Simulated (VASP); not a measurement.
# Al3Ga4N7 in VASP: a series of runs, part 2 of 2

VASP 6.6.1.

## (4) Single point, PBE

INCAR

```
SYSTEM = Al3Ga4N7
  ALGO = Normal
  EDIFF = 1E-7
  ENCUT = 520
  GGA = PE
  ISIF = 2
  ISMEAR = -1
  ISYM = 0
  LASPH = .True.
  LCHARG = .False.
  LREAL = .False.
  LWAVE = .False.
  NBANDS = 61
  NELM = 100
  PREC = Accurate
  SIGMA = 0.3447
```

KPOINTS

```
Automatic mesh
0
Gamma
  1 1 1
  0.25 0.25 0.25
```

POSCAR

```
Al3Ga4N7
1.0
    5.4234100000     -0.0218160000     -0.1020990000
   -0.0218160000      5.6737360000      0.1832450000
   -0.1020990000      0.1832450000      5.4998890000
Al N Ga
3 7 4
Direct
    0.4753753190      0.5689533124      0.3204338297
    0.3450745912     -0.1907573358     -0.3651891704
    0.9328656040      0.4990930199      0.0990551527
    0.6468276570      0.3437331034      0.2988638651
    0.8360838539      0.3489331515     -0.1703816077
    0.6877061109      0.8050369827      0.6508536998
    0.1319337970      0.0536779239      0.5880864318
    0.7018966026     -0.1933143268      0.1618272342
    0.3035400061      0.6665255088     -0.0507939953
    1.1999749786      0.5901037252      0.4117924359
    0.9725867317      0.9250774305      0.3034125450
   -0.2776992637      0.0214343720      0.8976329234
    0.1267476424      0.3605374318     -0.3589952223
    0.5182261220      0.4462360913      0.8513075148
```

Run with:

```console
$ cat potpaw_PBE.64/Al/POTCAR potpaw_PBE.64/N/POTCAR potpaw_PBE.64/Ga_d/POTCAR > POTCAR
$ mpirun -np 1 vasp_std > vasp.out
```

Wall time 22 s (1 thread of Intel Xeon Platinum 8488C (Sapphire Rapids), shared host); peak memory 0.24 GiB.

It converged, with:

| Item | Value |
| --- | --- |
| Free energy | -76.6040 eV |
| Pressure | 19.6 GPa |
| Largest force | 7.713 eV/Å |
| Band gap on the k mesh | 0.70 eV |

Forces in eV/Å, atoms in the order of the input:
```
Al   4.260  4.407 -4.535
Al  -1.298  2.573  1.618
Al  -0.113  1.298  2.417
N    5.232 -5.313 -1.972
N    1.507 -1.398  0.568
N   -1.301 -0.385 -1.033
N    0.347 -1.719 -1.866
N    0.931 -1.636 -0.908
N   -2.657 -0.724  0.414
N   -6.733  2.651  1.349
Ga   0.705  1.272  4.456
Ga   0.258  0.077 -1.892
Ga  -2.012 -0.814  0.493
Ga   0.871 -0.288  0.889
```

Stress tensor (GPa, compression positive):
```
 19.36 -12.05   0.36
-12.05  20.82   0.86
  0.36   0.86  18.58
```

Levels at points of the mesh, in eV from the valence-band top:
```tsv
k point	band 44	band 45	band 46	band 47	band 48	band 49	band 50	band 51	band 52	band 53
(0.25, 0.25, 0.25)	-1.32	-0.97	-0.67	-0.26	0.00	0.70	1.47	2.89	3.44	4.26
```

Caveat: the k points lie up to 1.16 Å⁻¹ apart.

## (5) Single point, PBE

INCAR

```
PREC = Accurate
ENCUT = 520
EDIFF = 1E-6
ISMEAR = -1
SIGMA = 0.2482
LREAL = False
LASPH = True
NELM = 60
ALGO = Normal
ISIF = 2
LWAVE = False
LCHARG = False
GGA = PE
ISYM = 0
NBANDS = 61
```

KPOINTS is that of step 4.

POSCAR

```
Al3Ga4N7
1.0
    5.4234100000     -0.0218160000     -0.1020990000
   -0.0218160000      5.6737360000      0.1832450000
   -0.1020990000      0.1832450000      5.4998890000
Al N Ga
3 7 4
Direct
    0.6341766441      0.5679650412      0.2789080011
    0.3413744695      0.8033476337      0.5925511505
    1.1259069751      0.5388559100      0.0957058088
    0.6778502532      0.2598926863      0.4305137427
    0.9313665010      0.2407335621      0.9602008998
    0.7848023407      0.6789108659      0.5737249447
    0.1105203539      0.0688448076      0.7255141969
    0.8890018741      0.7630268280      0.1484388778
    0.4431149360      0.5876540540      0.8924447247
    0.3049206744      0.5296735032      0.3730935433
    0.8861670489      0.9937985791      0.3914095628
    0.7952816470     -0.1245826316      0.8506580051
    0.0487169731      0.3636844710      0.5634431156
    0.6682256509      0.3869298214      0.7903154437
```

Potentials or basis: VASP PAW PBE potentials, release 64 (Al, N, Ga_d).

Run with:

```console
$ cat potpaw_PBE.64/Al/POTCAR potpaw_PBE.64/N/POTCAR potpaw_PBE.64/Ga_d/POTCAR > POTCAR
$ mpirun -np 1 vasp_std > vasp.out
```

OUTCAR:

```text
PREC = Accurate
   ENCUT = 520
   EDIFF = 1E-6
   ISMEAR = -1
   LREAL = False
   LASPH = True
   NELM = 60
   ISIF = 2
   GGA = PE
   ISYM = 0

 ion  position               nearest neighbor table
   1  0.634  0.568  0.279-  10 1.89   8 1.90   4 1.90   6 1.93   9 2.33   2 2.80  11 2.86   3 2.90
                            13 2.90   3 2.91  14 2.93  14 2.95  12 2.99
   2  0.341  0.803  0.593-  10 2.03   9 2.05   7 2.15   6 2.52   1 2.80  12 2.84  11 2.86  13 2.96
                            14 3.08   3 3.31
   3  0.126  0.539  0.096-  10 1.78   8 1.86   9 2.09   5 2.15  13 2.74  12 2.87   1 2.90   1 2.91
                            14 3.09   2 3.31
   4  0.678  0.260  0.431-   1 1.90  11 1.92  14 2.15  13 2.20
   5  0.931  0.241  0.960-  14 1.85   3 2.15  12 2.31
   6  0.785  0.679  0.574-   1 1.93  12 1.95  11 2.07  14 2.09  13 2.31   2 2.52
   7  0.111  0.069  0.726-  13 1.87  12 2.14   2 2.15  11 2.23
   8  0.889  0.763  0.148-  12 1.78   3 1.86   1 1.90  11 1.93
   9  0.443  0.588  0.892-  14 1.81   2 2.05   3 2.09   1 2.33
  10  0.305  0.530  0.373-   3 1.78   1 1.89  13 1.97   2 2.03
  11  0.886  0.994  0.391-   4 1.92   8 1.93   6 2.07   7 2.23  13 2.50  12 2.64   1 2.86   2 2.86

  12  0.795  0.875  0.851-   8 1.78   6 1.95   7 2.14   5 2.31  11 2.64   2 2.84   3 2.87  14 2.89
                             1 2.99
  13  0.049  0.364  0.563-   7 1.87  10 1.97   4 2.20   6 2.31  14 2.46  11 2.50   3 2.74   1 2.90
                             2 2.96
  14  0.668  0.387  0.790-   9 1.81   5 1.85   6 2.09   4 2.15  13 2.46  12 2.89   1 2.93   1 2.95
                             2 3.08   3 3.09

IMPORTANT INFORMATION: All symmetrisations will be switched off!
NOSYMM: (Re-)initialisation of all symmetry stuff for point group C_1.

----------------------------------------------------------------------------------------

                                     Primitive cell

  volume of cell :     168.9940

  direct lattice vectors                    reciprocal lattice vectors
     5.423410000 -0.021816000 -0.102099000     0.184452335  0.000599290  0.003404175
    -0.021816000  5.673736000  0.183245000     0.000599290  0.176442520 -0.005867577
    -0.102099000  0.183245000  5.499889000     0.003404175 -0.005867577  0.182080541

  length of vectors
     5.424414823  5.676736286  5.503887894     0.184484718  0.176541073  0.182206862

  position of ions in fractional coordinates (direct lattice)
     0.634176644  0.567965041  0.278908001
     0.341374470  0.803347634  0.592551151
     0.125906975  0.538855910  0.095705809
     0.677850253  0.259892686  0.430513743
     0.931366501  0.240733562  0.960200900
     0.784802341  0.678910866  0.573724945
     0.110520354  0.068844808  0.725514197
     0.889001874  0.763026828  0.148438878
     0.443114936  0.587654054  0.892444725
     0.304920674  0.529673503  0.373093543
     0.886167049  0.993798579  0.391409563
     0.795281647  0.875417368  0.850658005
     0.048716973  0.363684471  0.563443116
     0.668225651  0.386929821  0.790315444

  ion indices of the primitive-cell ions
   primitive index   ion index
                 1           1
                 2           2
                 3           3
                 4           4
                 5           5
                 6           6
                 7           7
                 8           8
                 9           9
                10          10
                11          11
                12          12
                13          13
                14          14

----------------------------------------------------------------------------------------

 KPOINTS: Automatic mesh

Automatic generation of k-mesh.
 Grid dimensions read from file:
 generate k-points for:    1    1    1

 Generating k-lattice:

  Cartesian coordinates                     Fractional coordinates (reciprocal lattice)
     0.184452335  0.000599290  0.003404175     1.000000000 -0.000000000  0.000000000
     0.000599290  0.176442520 -0.005867577     0.000000000  1.000000000  0.000000000
     0.003404175 -0.005867577  0.182080541     0.000000000  0.000000000  1.000000000

  Length of vectors
     0.184484718  0.176541073  0.182206862

  Shift w.r.t. Gamma in fractional coordinates (k-lattice)
     0.250000000  0.250000000  0.250000000

 Subroutine IBZKPT returns following result:
 ===========================================

 Found      1 irreducible k-points:

 Following reciprocal coordinates:
            Coordinates               Weight
  0.250000  0.250000  0.250000      2.000000
   k-points           NKPTS =      1   k-points in BZ     NKDIM =      1   number of bands    NBANDS=     61
   number of dos      NEDOS =    301   number of ions     NIONS =     14
   total plane-waves  NPLWV =  70560
   dimension x,y,z NGX =    40 NGY =   42 NGZ =   42
   dimension x,y,z NGXF=    80 NGYF=   84 NGZF=   84
   ions per type =               3   7   4
   NGX,Y,Z   is equivalent  to a cutoff of  12.26, 12.30, 12.69 a.u.
   NGXF,Y,Z  is equivalent  to a cutoff of  24.52, 24.60, 25.37 a.u.
 SYSTEM =  unknown system
   PREC   = accura    normal or accurate (medium, high low for compatibility)
   ISTART =      0    job   : 0-new  1-cont  2-samecut
   ICHARG =      2    charge: 1-file 2-atom 10-const
   ISPIN  =      1    spin polarized calculation?
   LNONCOLLINEAR =      F non collinear calculations
   LSORBIT =      F    spin-orbit coupling
   LASPH  =      T    aspherical Exc in radial PAW
   ENCUT  =  520.0 eV  38.22 Ry    6.18 a.u.  10.09 10.55 10.23*2*pi/ulx,y,z
   NELM   =     60;   NELMIN=  2; NELMDL= -5     # of ELM steps
   EDIFF  = 0.1E-05   stopping-criterion for ELM
   LREAL  =      F    real-space projection
   EDIFFG = 0.1E-04   stopping-criterion for IOM
   NSW    =      0    number of steps for IOM
   IBRION =     -1    ionic relax: 0-MD 1-quasi-New 2-CG
   NFREE  =      0    steps in history (QN), initial steepest desc. (CG)
   ISIF   =      2    stress and relaxation
   ISYM   =      0    0-nonsym 1-usesym 2-fastsym
   POTIM  = 0.5000    time-step for ionic-motion
   TEBEG  =    0.0;   TEEND  =   0.0 temperature during run
   PSTRESS=    0.0 pullay stress
   NELECT =      96.0000    total number of electrons
   NUPDOWN=      -1.0000    fix difference up-down
   EMIN   =  10.00;   EMAX   =-10.00  energy-range for DOS
   EFERMI =   0.00;   METHOD = LEGACY
   ISMEAR =    -1;   SIGMA  =   0.25  broadening in eV -4-tet -1-fermi 0-gaus
   EFERMI_NEDOS =   21; number of points for ismear=-14 and -15
   IALGO  =     38    algorithm
   IMIX   =      4    mixing-type and parameters
     AMIX     =   0.40;   BMIX     =  1.00
     AMIX_MAG =   1.60;   BMIX_MAG =  1.00
  volume/ion in A,a.u.               =      12.07        81.46
  Fermi-wavevector in a.u.,A,eV,Ry     =   1.355839  2.562164 25.011584  1.838300
  Thomas-Fermi vector in A             =   2.482893
   LORBIT       =      0    0 simple, 1 ext, 2 COOP (PROOUT), +10 PAW based schemes
   GGA     = PE    functional components
   LHFCALC =     F    Hartree Fock is set to
   AEXX    =    0.0000 exact exchange contribution
   IVDW    =     0    specifies the selected vdW correction
   LEPSILON=     F    determine dielectric tensor
   LRPA    =     F    only Hartree local field effects (RPA)
 non-spin polarized calculation
  energy-cutoff  :      520.00
  volume of cell :      168.99
 maximum number of plane-waves:      4554
 NGX is ok and might be reduce to    40
   NGX = 21   NGY = 21   NGZ = 21

 number of electron      95.9999983 magnetization

 Free energy of the ion-electron system (eV)
  ---------------------------------------------------
  ext. energy  EPLUGINS =         0.00000000
  ---------------------------------------------------
  free energy    TOTEN  =       -78.60314152 eV

  energy without entropy =      -78.19530305  energy(sigma->0) =      -78.39922228

 E-fermi :   6.4734     XC(G=0): -10.8196

 val. band max:        5.9875736403   @ k =   0.2500   0.2500   0.2500
 cond. band min:       6.9574026837   @ k =   0.2500   0.2500   0.2500
 fundamental gap:      0.9698290434
 Fermi energy:         6.4733814489

 k-point     1 :       0.2500    0.2500    0.2500
  band No.  band energies     occupation
      1     -11.0525      2.00000
      2     -10.4939      2.00000
      3     -10.1633      2.00000
      4      -9.7940      2.00000
      5      -9.5732      2.00000
      6      -9.4681      2.00000
[... 52 lines left out ...]
     59      11.9612      0.00000
     60      12.3504      0.00000
 [bands above 60 left out]

------------------------ aborting loop because EDIFF is reached ----------------------------------------

  FORCE on cell =-STRESS in cart. coord.  units (eV):
  Direction    XX          YY          ZZ          XY          YZ          ZX
  --------------------------------------------------------------------------------------
  -------------------------------------------------------------------------------------
  Total        6.0462496      3.6322341     19.7597265     -5.2772900     -1.8877892     -3.5514861
  in kB       57.3225294     34.4360322    187.3355512    -50.0322729    -17.8975169    -33.6704862
  external PRESSURE =      93.0313709 kB  Pullay stress =       0.0000000 kB

 VOLUME and BASIS-vectors are now :
 -----------------------------------------------------------------------------
  energy-cutoff  :      520.00
  volume of cell :      168.99
      direct lattice vectors                 reciprocal lattice vectors
     5.423410000 -0.021816000 -0.102099000     0.184452335  0.000599290  0.003404175
    -0.021816000  5.673736000  0.183245000     0.000599290  0.176442520 -0.005867577
    -0.102099000  0.183245000  5.499889000     0.003404175 -0.005867577  0.182080541

 POSITION                                       TOTAL-FORCE (eV/Angst)
 -----------------------------------------------------------------------------------
      3.39853      3.25976      1.57329        -0.819816     -1.379098     -0.271391
      1.77339      4.65912      3.37132        -0.440071     -0.803992      1.264797
      0.66132      3.07212      0.61226         0.973703     -0.758832     -2.239767
      3.62664      1.53866      2.34619         1.531091     -0.683393      0.434507
      4.94790      1.52149      5.23002         0.990418      2.692444      2.175066
      4.18292      3.93997      3.19970         0.340932      0.986043      1.279181
      0.52382      0.52114      3.99158         1.539944     -2.984629     -2.382148
      4.78962      4.33702      0.86545         0.092209     -1.187283     -0.620748
      2.29926      3.48806      4.97079        -4.080607      1.120109      1.709063
      1.60406      3.06694      2.11790        -0.928731      1.728026      2.489066
      4.74440      5.69094      2.24434         0.590208     -0.645002     -0.868094
      4.20719      5.10542      4.75774         0.430287      1.446433     -1.283156
      0.19875      2.16563      3.16054         1.419088      1.155478     -0.125368
      3.53493      2.32558      4.34932        -1.638654     -0.686304     -1.561007
 -----------------------------------------------------------------------------------
    total drift:                                0.000833      0.001464      0.001530

  FREE ENERGIE OF THE ION-ELECTRON SYSTEM (eV)
  ---------------------------------------------------
  free  energy   TOTEN  =       -78.6031415156 eV

  energy  without entropy=      -78.1953030524  energy(sigma->0) =      -78.39922228
```

Wall time 21 s (1 thread of Intel Xeon Platinum 8488C (Sapphire Rapids), shared host); peak memory 0.24 GiB.

Results:

```
Free energy            : -78.6031 eV
Pressure               : 9.3 GPa
Largest force          : 4.564 eV/Å
Band gap on the k mesh : 0.97 eV
```

Forces in eV/Å, atoms in the order of the input:
```
Al  -0.820 -1.379 -0.271
Al  -0.440 -0.804  1.265
Al   0.974 -0.759 -2.240
N    1.531 -0.683  0.435
N    0.990  2.692  2.175
N    0.341  0.986  1.279
N    1.540 -2.985 -2.382
N    0.092 -1.187 -0.621
N   -4.081  1.120  1.709
N   -0.929  1.728  2.489
Ga   0.590 -0.645 -0.868
Ga   0.430  1.446 -1.283
Ga   1.419  1.155 -0.125
Ga  -1.639 -0.686 -1.561
```

Caveat: the k points lie up to 1.16 Å⁻¹ apart.
